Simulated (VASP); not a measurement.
# LiGa in VASP: further runs

LiGa is run at these levels: LDA; tasks: single point.

Everything below comes from runs of VASP 6.6.1. Logs are shortened: lines on timing, memory, paths and dates and some standing lists are left out, and cuts for length are marked.

## (1) The cell of the first run

It takes space group Fd-3m (No. 227, cubic). The conventional cell has a = 6.169 Å, b = 6.169 Å, c = 6.169 Å, α = 90.00°, β = 90.00°, γ = 90.00°. Within 3.5 Å of Li (site symmetry -43m) lie 4 Li at 2.67 Å and 10 Ga at 2.67 to 3.08 Å. Within 3.5 Å of Ga (site symmetry -43m) lie 10 Li at 2.67 to 3.08 Å and 4 Ga at 2.67 Å.

## (2) Single point, LDA

File INCAR:

```
  PREC = Accurate
  ENCUT = 520
  EDIFF = 1E-7
  ISMEAR = 0
  SIGMA = 0.1
  LREAL = F
  LASPH = T
  NELM = 80
  ALGO = Normal
  ISIF = 2
  LWAVE = F
  LCHARG = T
  GGA = CA
  LELF = T
  LVHAR = T
  NBANDS = 24
```

File KPOINTS:

```
Automatic mesh
0
Gamma
  7 7 7
```

File POSCAR:

```
LiGa
1.0
    0.0000000000      3.0845000000      3.0845000000
    3.0845000000      0.0000000000      3.0845000000
    3.0845000000      3.0845000000      0.0000000000
Li Ga
2 2
Direct
    0.5000000000      0.5000000000      0.5000000000
    0.7500000000      0.7500000000      0.7500000000
    0.0000000000      0.0000000000      0.0000000000
    0.2500000000      0.2500000000      0.2500000000
```

Potentials or basis: VASP PAW LDA potentials, release 64 (Li_sv, Ga_d).

On the command line:

```bash
$ cat potpaw_LDA.64/Li_sv/POTCAR potpaw_LDA.64/Ga_d/POTCAR > POTCAR
$ mpirun -np 1 vasp_std > vasp.out
```

OUTCAR:

```text
PREC = Accurate
   ENCUT = 520
   EDIFF = 1E-7
   ISMEAR = 0
   LREAL = F
   LASPH = T
   NELM = 80
   ISIF = 2
   GGA = CA

 ion  position               nearest neighbor table
   1  0.500  0.500  0.500-   4 2.67   4 2.67   4 2.67   4 2.67
   2  0.750  0.750  0.750-   3 2.67   3 2.67   3 2.67   3 2.67
   3  0.000  0.000  0.000-   2 2.67   2 2.67   2 2.67   4 2.67   4 2.67   4 2.67   4 2.67   2 2.67

   4  0.250  0.250  0.250-   3 2.67   3 2.67   3 2.67   1 2.67   1 2.67   1 2.67   3 2.67   1 2.67

  LATTYP: Found a face centered cubic cell.
 ALAT       =     6.1690000000

  Lattice vectors:

 A1 = (   0.0000000000,   3.0845000000,   3.0845000000)
 A2 = (   3.0845000000,   0.0000000000,   3.0845000000)
 A3 = (   3.0845000000,   3.0845000000,   0.0000000000)

Analysis of symmetry for initial positions (statically):
=====================================================================
 Subroutine PRICEL returns:
 Original cell was already a primitive cell.

 Routine SETGRP: Setting up the symmetry group for a
 face centered cubic supercell.

 Subroutine GETGRP returns: Found 48 space group operations
 (whereof 24 operations were pure point group operations)
 out of a pool of 48 trial point group operations.

The static configuration has the point symmetry T_d .
 The point group associated with its full space group is O_h .

Analysis of symmetry for dynamics (positions and initial velocities):
=====================================================================
 Subroutine PRICEL returns:
 Original cell was already a primitive cell.

 Routine SETGRP: Setting up the symmetry group for a
 face centered cubic supercell.

 Subroutine GETGRP returns: Found 48 space group operations
 (whereof 24 operations were pure point group operations)
 out of a pool of 48 trial point group operations.

The dynamic configuration has the point symmetry T_d .
 The point group associated with its full space group is O_h .

 Subroutine INISYM returns: Found 48 space group operations
 (whereof 24 operations are pure point group operations),
 and found     1 'primitive' translations

----------------------------------------------------------------------------------------

                                     Primitive cell

  volume of cell :      58.6927

  direct lattice vectors                    reciprocal lattice vectors
     0.000000000  3.084500000  3.084500000    -0.162100827  0.162100827  0.162100827
     3.084500000  0.000000000  3.084500000     0.162100827 -0.162100827  0.162100827
     3.084500000  3.084500000  0.000000000     0.162100827  0.162100827 -0.162100827

  length of vectors
     4.362141733  4.362141733  4.362141733     0.280766868  0.280766868  0.280766868

  position of ions in fractional coordinates (direct lattice)
     0.500000000  0.500000000  0.500000000
     0.750000000  0.750000000  0.750000000
     0.000000000  0.000000000  0.000000000
     0.250000000  0.250000000  0.250000000

  ion indices of the primitive-cell ions
   primitive index   ion index
                 1           1
                 2           2
                 3           3
                 4           4

----------------------------------------------------------------------------------------

 KPOINTS: Automatic mesh

Automatic generation of k-mesh.
 Grid dimensions read from file:
 generate k-points for:    7    7    7

 Generating k-lattice:

  Cartesian coordinates                     Fractional coordinates (reciprocal lattice)
    -0.023157261  0.023157261  0.023157261     0.142857143  0.000000000  0.000000000
     0.023157261 -0.023157261  0.023157261     0.000000000  0.142857143  0.000000000
     0.023157261  0.023157261 -0.023157261     0.000000000  0.000000000  0.142857143

  Length of vectors
     0.040109553  0.040109553  0.040109553

  Shift w.r.t. Gamma in fractional coordinates (k-lattice)
     0.000000000  0.000000000  0.000000000

 Subroutine IBZKPT returns following result:
 ===========================================

 Found     20 irreducible k-points:

 Following reciprocal coordinates:
            Coordinates               Weight
  0.000000  0.000000  0.000000      1.000000
  0.142857  0.000000  0.000000      8.000000
  0.285714  0.000000  0.000000      8.000000
  0.428571  0.000000  0.000000      8.000000
  0.142857  0.142857  0.000000      6.000000
  0.285714  0.142857  0.000000     24.000000
[... 12 lines left out ...]
 -0.428571  0.428571  0.142857     24.000000
 -0.285714  0.428571  0.142857     24.000000
   k-points           NKPTS =     20   k-points in BZ     NKDIM =     20   number of bands    NBANDS=     24
   number of dos      NEDOS =    301   number of ions     NIONS =      4
   total plane-waves  NPLWV =  32768
   dimension x,y,z NGX =    32 NGY =   32 NGZ =   32
   dimension x,y,z NGXF=    64 NGYF=   64 NGZF=   64
   ions per type =               2   2
   NGX,Y,Z   is equivalent  to a cutoff of  12.20, 12.20, 12.20 a.u.
   NGXF,Y,Z  is equivalent  to a cutoff of  24.39, 24.39, 24.39 a.u.
 SYSTEM =  unknown system
   PREC   = accura    normal or accurate (medium, high low for compatibility)
   ISTART =      0    job   : 0-new  1-cont  2-samecut
   ICHARG =      2    charge: 1-file 2-atom 10-const
   ISPIN  =      1    spin polarized calculation?
   LNONCOLLINEAR =      F non collinear calculations
   LSORBIT =      F    spin-orbit coupling
   LASPH  =      T    aspherical Exc in radial PAW
   ENCUT  =  520.0 eV  38.22 Ry    6.18 a.u.   8.11  8.11  8.11*2*pi/ulx,y,z
   NELM   =     80;   NELMIN=  2; NELMDL= -5     # of ELM steps
   EDIFF  = 0.1E-06   stopping-criterion for ELM
   LREAL  =      F    real-space projection
   EDIFFG = 0.1E-05   stopping-criterion for IOM
   NSW    =      0    number of steps for IOM
   IBRION =     -1    ionic relax: 0-MD 1-quasi-New 2-CG
   NFREE  =      0    steps in history (QN), initial steepest desc. (CG)
   ISIF   =      2    stress and relaxation
   ISYM   =      2    0-nonsym 1-usesym 2-fastsym
   POTIM  = 0.5000    time-step for ionic-motion
   TEBEG  =    0.0;   TEEND  =   0.0 temperature during run
   PSTRESS=    0.0 pullay stress
   NELECT =      32.0000    total number of electrons
   NUPDOWN=      -1.0000    fix difference up-down
   EMIN   =  10.00;   EMAX   =-10.00  energy-range for DOS
   EFERMI =   0.00;   METHOD = LEGACY
   ISMEAR =     0;   SIGMA  =   0.10  broadening in eV -4-tet -1-fermi 0-gaus
   EFERMI_NEDOS =   21; number of points for ismear=-14 and -15
   IALGO  =     38    algorithm
   IMIX   =      4    mixing-type and parameters
     AMIX     =   0.40;   BMIX     =  1.00
     AMIX_MAG =   1.60;   BMIX_MAG =  1.00
  volume/ion in A,a.u.               =      14.67        99.02
  Fermi-wavevector in a.u.,A,eV,Ry     =   1.337406  2.527332 24.336139  1.788656
  Thomas-Fermi vector in A             =   2.465957
   LORBIT       =      0    0 simple, 1 ext, 2 COOP (PROOUT), +10 PAW based schemes
   GGA     = CA    functional components
   LHFCALC =     F    Hartree Fock is set to
   AEXX    =    0.0000 exact exchange contribution
   IVDW    =     0    specifies the selected vdW correction
   LEPSILON=     F    determine dielectric tensor
   LRPA    =     F    only Hartree local field effects (RPA)
 non-spin polarized calculation
 Gauss-broadening in eV      SIGMA  =   0.10
  energy-cutoff  :      520.00
  volume of cell :       58.69
 maximum number of plane-waves:      1600
   NGX = 17   NGY = 17   NGZ = 17

 number of electron      31.9999980 magnetization

 Free energy of the ion-electron system (eV)
  ---------------------------------------------------
  ext. energy  EPLUGINS =         0.00000000
  ---------------------------------------------------
  free energy    TOTEN  =       -12.77016813 eV

  energy without entropy =      -12.76501844  energy(sigma->0) =      -12.76759328

 E-fermi :   5.3913     XC(G=0): -10.4242

 val. band max:        5.3180997719   @ k =   0.4286   0.0000   0.0000
 cond. band min:       5.4192624024   @ k =   0.4286   0.4286   0.0000
 fundamental gap:      0.1011626305
 Fermi energy:         5.3913489376

 k-point     1 :       0.0000    0.0000    0.0000
  band No.  band energies     occupation
      1     -41.0294      2.00000
      2     -40.9706      2.00000
      3     -10.3101      2.00000
      4     -10.3101      2.00000
      5     -10.3101      2.00000
      6     -10.2863      2.00000
[... 16 lines left out ...]
     23       9.5486      0.00000
     24      10.7110      0.00000

 k-point     2 :       0.1429    0.0000    0.0000
  band No.  band energies     occupation
      1     -41.0271      2.00000
      2     -40.9727      2.00000
      3     -10.3244      2.00000
      4     -10.3244      2.00000
      5     -10.3070      2.00000
      6     -10.2665      2.00000
[... 16 lines left out ...]
     23       9.8542      0.00000
     24      11.4234      0.00000

 k-point     3 :       0.2857    0.0000    0.0000
  band No.  band energies     occupation
      1     -41.0214      2.00000
      2     -40.9782      2.00000
      3     -10.3338      2.00000
      4     -10.3338      2.00000
      5     -10.3011      2.00000
      6     -10.2480      2.00000
[... 16 lines left out ...]
     23      11.0605      0.00000
     24      14.0547      0.00000
[... 406 lines left out ...]
 k-point    19 :      -0.4286    0.4286    0.1429
  band No.  band energies     occupation
      1     -41.0055      2.00000
      2     -40.9937      2.00000
      3     -10.3545      2.00000
      4     -10.3531      2.00000
      5     -10.2679      2.00000
      6     -10.2206      2.00000
[... 16 lines left out ...]
     23      14.1848      0.00000
     24      14.5237      0.00000

 k-point    20 :      -0.2857    0.4286    0.1429
  band No.  band energies     occupation
      1     -41.0037      2.00000
      2     -40.9956      2.00000
      3     -10.3646      2.00000
      4     -10.3548      2.00000
      5     -10.2506      2.00000
      6     -10.1978      2.00000
[... 16 lines left out ...]
     23      13.5081      0.00000
     24      15.1806      0.00000

------------------------ aborting loop because EDIFF is reached ----------------------------------------

  FORCE on cell =-STRESS in cart. coord.  units (eV):
  Direction    XX          YY          ZZ          XY          YZ          ZX
  --------------------------------------------------------------------------------------
  -------------------------------------------------------------------------------------
  Total       -0.9947500     -0.9947500     -0.9947500      0.0000000      0.0000000      0.0000000
  in kB      -27.1544009    -27.1544009    -27.1544009      0.0000000      0.0000000      0.0000000
  external PRESSURE =     -27.1544009 kB  Pullay stress =       0.0000000 kB

 VOLUME and BASIS-vectors are now :
 -----------------------------------------------------------------------------
  energy-cutoff  :      520.00
  volume of cell :       58.69
      direct lattice vectors                 reciprocal lattice vectors
     0.000000000  3.084500000  3.084500000    -0.162100827  0.162100827  0.162100827
     3.084500000  0.000000000  3.084500000     0.162100827 -0.162100827  0.162100827
     3.084500000  3.084500000  0.000000000     0.162100827  0.162100827 -0.162100827

 POSITION                                       TOTAL-FORCE (eV/Angst)
 -----------------------------------------------------------------------------------
      3.08450      3.08450      3.08450        -0.000000     -0.000000     -0.000000
      4.62675      4.62675      4.62675         0.000000     -0.000000      0.000000
      0.00000      0.00000      0.00000         0.000000      0.000000      0.000000
      1.54225      1.54225      1.54225        -0.000000     -0.000000     -0.000000
 -----------------------------------------------------------------------------------
    total drift:                               -0.000000      0.000000      0.000000

  FREE ENERGIE OF THE ION-ELECTRON SYSTEM (eV)
  ---------------------------------------------------
  free  energy   TOTEN  =       -12.7701681250 eV

  energy  without entropy=      -12.7650184427  energy(sigma->0) =      -12.76759328
```

Wall time 25 s (1 thread of AMD EPYC 7R13 (Zen 3), shared host); peak memory 0.13 GiB.

What came out:

```yaml
Free_energy: -12.7702 eV
Band_gap_on_the_k_mesh: zero (bands 16 and 17 overlap by 0.56 eV)
```

Caveat: the cutoff is under 1.25 times the usual one of these potentials, so pressure, stress and relaxed cells hold a basis-set (Pulay) error.

## (3) Single point, LDA

File INCAR:

```
PREC = Accurate
ENCUT = 520
EDIFF = 1E-6
ISMEAR = 0
SIGMA = 0.1
LREAL = F
LASPH = T
NELM = 80
ALGO = Normal
ISIF = 2
LWAVE = F
LCHARG = T
GGA = CA
LELF = T
LVHAR = T
NBANDS = 24
```

File KPOINTS:

```
regular mesh
0
Gamma
  7 7 7
```

Edit POSCAR of step 2 so:

```diff
@@ -8,3 +8,3 @@
 Direct
-    0.5000000000      0.5000000000      0.5000000000
+    0.5032420165      0.4967579835      0.4967579835
     0.7500000000      0.7500000000      0.7500000000
```

Potentials or basis: VASP PAW LDA potentials, release 64 (Li_sv, Ga_d).

On the command line:

```bash
$ cat potpaw_LDA.64/Li_sv/POTCAR potpaw_LDA.64/Ga_d/POTCAR > POTCAR
$ mpirun -np 1 vasp_std > vasp.out
```

OUTCAR:

```text
PREC = Accurate
   ENCUT = 520
   EDIFF = 1E-6
   ISMEAR = 0
   LREAL = F
   LASPH = T
   NELM = 80
   ISIF = 2
   GGA = CA

 ion  position               nearest neighbor table
   1  0.503  0.497  0.497-   4 2.66   4 2.66   4 2.68   4 2.68
   2  0.750  0.750  0.750-   3 2.67   3 2.67   3 2.67   3 2.67
   3  0.000  0.000  0.000-   2 2.67   2 2.67   2 2.67   4 2.67   4 2.67   4 2.67   4 2.67   2 2.67

   4  0.250  0.250  0.250-   1 2.66   1 2.66   3 2.67   3 2.67   3 2.67   3 2.67   1 2.68   1 2.68

[... 847 lines left out ...]
  Direction    XX          YY          ZZ          XY          YZ          ZX
  --------------------------------------------------------------------------------------
  -------------------------------------------------------------------------------------
  Total       -0.9951639     -0.9954126     -0.9954126      0.0000000     -0.0046763      0.0000000
  in kB      -27.1656971    -27.1724869    -27.1724869      0.0000000     -0.1276516      0.0000000
  external PRESSURE =     -27.1702237 kB  Pullay stress =       0.0000000 kB

 VOLUME and BASIS-vectors are now :
 -----------------------------------------------------------------------------
  energy-cutoff  :      520.00
  volume of cell :       58.69
      direct lattice vectors                 reciprocal lattice vectors
     0.000000000  3.084500000  3.084500000    -0.162100827  0.162100827  0.162100827
     3.084500000  0.000000000  3.084500000     0.162100827 -0.162100827  0.162100827
     3.084500000  3.084500000  0.000000000     0.162100827  0.162100827 -0.162100827

 POSITION                                       TOTAL-FORCE (eV/Angst)
 -----------------------------------------------------------------------------------
      3.06450      3.08450      3.08450         0.042301     -0.000000     -0.000000
      4.62675      4.62675      4.62675        -0.018146      0.000000      0.000000
      0.00000      0.00000      0.00000        -0.002665      0.000000      0.000000
      1.54225      1.54225      1.54225        -0.021490      0.000000      0.000000
 -----------------------------------------------------------------------------------
    total drift:                               -0.000262     -0.000001     -0.000001

  FREE ENERGIE OF THE ION-ELECTRON SYSTEM (eV)
  ---------------------------------------------------
  free  energy   TOTEN  =       -12.7697467954 eV

  energy  without entropy=      -12.7645984413  energy(sigma->0) =      -12.76717262
```

OSZICAR:

```text
N       E                     dE             d eps       ncg     rms          rms(c)
DAV:   1     0.186926524804E+03    0.18693E+03   -0.15514E+04  3224   0.217E+03
DAV:   2     0.115645159265E+02   -0.17536E+03   -0.16721E+03  3248   0.437E+02
DAV:   3    -0.109466671543E+02   -0.22511E+02   -0.22225E+02  4776   0.110E+02
DAV:   4    -0.128840025341E+02   -0.19373E+01   -0.19001E+01  4776   0.267E+01
DAV:   5    -0.129647824848E+02   -0.80780E-01   -0.80637E-01  4168   0.429E+00    0.234E+00
DAV:   6    -0.128069970709E+02    0.15779E+00   -0.30480E-01  3984   0.783E+00    0.113E+00
DAV:   7    -0.127742118425E+02    0.32785E-01   -0.40643E-02  4456   0.200E+00    0.332E-01
DAV:   8    -0.127697104117E+02    0.45014E-02   -0.82041E-03  5088   0.922E-01    0.655E-02
DAV:   9    -0.127697493422E+02   -0.38931E-04   -0.59951E-04  3912   0.150E-01    0.449E-02
DAV:  10    -0.127697486279E+02    0.71430E-06   -0.48850E-05  5368   0.628E-02    0.139E-02
DAV:  11    -0.127697470000E+02    0.16279E-05   -0.61963E-06  3528   0.316E-02    0.215E-03
DAV:  12    -0.127697467954E+02    0.20461E-06   -0.66549E-07  2656   0.107E-02
   1 F= -.12769747E+02 E0= -.12767173E+02  d E =-.514835E-02
```

Run time: 70 s. Hardware: 1 thread of AMD EPYC 7R13 (Zen 3), shared host; peak memory 0.17 GiB.

Results:

```yaml
Free_energy: -12.7697 eV
Largest_force: 0.042 eV/Å
Band_gap_on_the_k_mesh: zero (bands 16 and 17 overlap by 0.57 eV)
```

Forces on the atoms (eV/Å):
```
Li   0.042  0.000  0.000
Li  -0.018  0.000  0.000
Ga  -0.003  0.000  0.000
Ga  -0.021  0.000  0.000
```

Levels at points of the mesh, in eV from the Fermi level:
```
           k point  band 12  band 13  band 14  band 15  band 16  band 17  band 18  band 19  band 20  band 21
(0.00, 0.00, 0.00)   -15.41   -10.53     0.49     0.49     0.50     0.50     0.99     1.01     1.03     4.14
```

Caveat: the cutoff is under 1.25 times the usual one of these potentials, so pressure, stress and relaxed cells hold a basis-set (Pulay) error.

## (4) Single point, LDA

File INCAR:

```
SYSTEM = LiGa
ALGO     = Normal         ! electronic algorithm
EDIFF    = 1E-6           ! SCF threshold, eV
ENCUT    = 520            ! plane-wave cutoff, eV
GGA      = CA             ! functional
ISIF     = 2              ! what is computed and relaxed
ISMEAR   = 0              ! smearing method
LASPH    = .True.         ! aspherical terms in the spheres
LCHARG   = .False.        ! write CHGCAR
LREAL    = .False.        ! projectors in reciprocal space
LWAVE    = .False.        ! write WAVECAR
NBANDS   = 24             ! bands
NELM     = 80             ! most SCF steps
PREC     = Accurate       ! precision mode
SIGMA    = 0.1            ! smearing width, eV
```

File KPOINTS:

```
k-points
0
Gamma
  7 7 7
  0 0 0
```

Edit POSCAR of step 3 so:

```diff
@@ -8,3 +8,3 @@
 Direct
-    0.5032420165      0.4967579835      0.4967579835
+    0.5016210083      0.4983789917      0.4983789917
     0.7500000000      0.7500000000      0.7500000000
```

On the command line:

```bash
$ cat potpaw_LDA.64/Li_sv/POTCAR potpaw_LDA.64/Ga_d/POTCAR > POTCAR
$ mpirun -np 1 vasp_std > vasp.out
```

Wall time 70 s (1 thread of AMD EPYC 7R13 (Zen 3), shared host); peak memory 0.17 GiB.

It converged, with:

```
Free energy            : -12.7701 eV
Largest force          : 0.021 eV/Å
Band gap on the k mesh : zero (bands 16 and 17 overlap by 0.57 eV)
```

Forces in eV/Å, atoms in the order of the input:
```
Li   0.021  0.000  0.000
Li  -0.009  0.000  0.000
Ga  -0.001  0.000  0.000
Ga  -0.011  0.000  0.000
```

Levels at points of the mesh, in eV from the Fermi level:
| k point | band 12 | band 13 | band 14 | band 15 | band 16 | band 17 | band 18 | band 19 | band 20 | band 21 |
| --- | --- | --- | --- | --- | --- | --- | --- | --- | --- | --- |
| (0.00, 0.00, 0.00) | -15.41 | -10.53 | 0.49 | 0.49 | 0.49 | 0.50 | 1.00 | 1.01 | 1.02 | 4.15 |

Caveat: the cutoff is under 1.25 times the usual one of these potentials, so pressure, stress and relaxed cells hold a basis-set (Pulay) error.

## (5) The runs side by side

```tsv
cell	gap on the mesh (eV)	largest force (eV/Å)
as given, atomic positions A	none	-
as given, atomic positions B	none	0.04
as given, atomic positions C	none	0.02
```

Alike in all rows: task single point; level LDA; potentials or basis VASP PAW LDA potentials, release 64 (Li_sv, Ga_d); no spin polarisation; k mesh 7 × 7 × 7; cutoff (eV) 520; smearing gaussian 0.1 eV.

Caveats: the cutoff is under 1.25 times the usual one of these potentials, so pressure, stress and relaxed cells hold a basis-set (Pulay) error.

Absolute energies hang on the potentials; compare differences alone.

The gap in the log of VASP goes by the Fermi energy; the results here count the filled bands.